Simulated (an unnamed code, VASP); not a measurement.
One calculation of SiH9C2N, two programs

The input INCAR:

```
SYSTEM = SiH9C2N
PREC = Accurate
ENCUT = 520
EDIFF = 1E-6
ISMEAR = 0
SIGMA = 0.005
LREAL = .False.
LASPH = .True.
NELM = 120
ALGO = Normal
ISIF = 2
LWAVE = .False.
LCHARG = .False.
GGA = RP
NBANDS = 25
GGA_COMPAT = .False.
NELMDL = -8
```

File KPOINTS:

```
regular mesh
0
Gamma
  1 1 1
  0 0 0
```

POSCAR

```
SiH9C2N
1.0
   14.9492078395      0.0000000000      0.0000000000
    0.0000000000     15.4492078395      0.0000000000
    0.0000000000      0.0000000000     15.9492078395
Si N C H
1 1 2 9
Direct
    0.5534159100      0.4547585600      0.5766532600
    0.5105106400      0.5027623700      0.4873616000
    0.5137211000      0.5961447900      0.4769735700
    0.4379032900      0.4618864600      0.4415193700
    0.6410231500      0.4970135500      0.5955299800
    0.4962302400      0.4624795700      0.6540536400
    0.5647375800      0.3604475000      0.5588771900
    0.5715249000      0.6231409600      0.5104533600
    0.4527573900      0.6288579600      0.5005099000
    0.5207577800      0.6128524000      0.4100388800
    0.4407255000      0.3912892900      0.4490970500
    0.4434822200      0.4764334300      0.3739897200
    0.3710989900      0.4840993500      0.4624829600
```

Input for the unnamed code:

```yaml
crystal:
  lattice:
    - [14.9492078395, 0.0, 0.0]
    - [0.0, 15.4492078395, 0.0]
    - [0.0, 0.0, 15.9492078395]
  atoms:
    - { symbol: Si, position: [0.55341591, 0.45475856, 0.57665326] }
    - { symbol: "N", position: [0.51051064, 0.50276237, 0.4873616] }
    - { symbol: C, position: [0.5137211, 0.59614479, 0.47697357] }
    - { symbol: C, position: [0.43790329, 0.46188646, 0.44151937] }
    - { symbol: H, position: [0.64102315, 0.49701355, 0.59552998] }
    - { symbol: H, position: [0.49623024, 0.46247957, 0.65405364] }
    - { symbol: H, position: [0.56473758, 0.3604475, 0.55887719] }
    - { symbol: H, position: [0.5715249, 0.62314096, 0.51045336] }
    - { symbol: H, position: [0.45275739, 0.62885796, 0.5005099] }
    - { symbol: H, position: [0.52075778, 0.6128524, 0.41003888] }
    - { symbol: H, position: [0.4407255, 0.39128929, 0.44909705] }
    - { symbol: H, position: [0.44348222, 0.47643343, 0.37398972] }
    - { symbol: H, position: [0.37109899, 0.48409935, 0.46248296] }
hamiltonian:
  xc: rpbe
kpoints:
  mp_grid: { grid: [1, 1, 1] }
scf:
  occupations: { method: gaussian, width: 0.005 }
  max_iter: 140
  lower_state_search: "off"
output:
  forces: true
```

Alike in both runs: task single point; functional RPBE; k mesh 1 × 1 × 1; occupations gaussian, width 0.005 eV; no spin polarisation.

```csv
,VASP,unnamed code
version,VASP 6.6.1,unnamed code
potentials or method,"VASP PAW PBE potentials, release 64 (Si, N, C, H)","scalar-relativistic, plane waves, PAW"
plane-wave cutoff (eV),520,420
valence electrons in the cell,26,26
```

|  | VASP | unnamed code | unnamed code less VASP |
| --- | --- | --- | --- |
| rms of the force components (eV/Å) | 0.078 | 0.073 | -0.0049 |

VASP's potentials were made for PBE, not for RPBE. Atom by atom the forces differ by 0.018 eV/Å (rms over components). With one functional, cell and mesh, what is left measures potentials, basis and numerics.

How long it took:

- unnamed code: 6.3 s of wall time on 1 NVIDIA H100 GPU, with 2 threads of an AMD EPYC 7R13 (Zen 3).

Each run was timed once on a host shared with other jobs, which can slow it. A run may also have computed things that aren't shown. The unnamed code was a development build. These times show the scale of the cost.
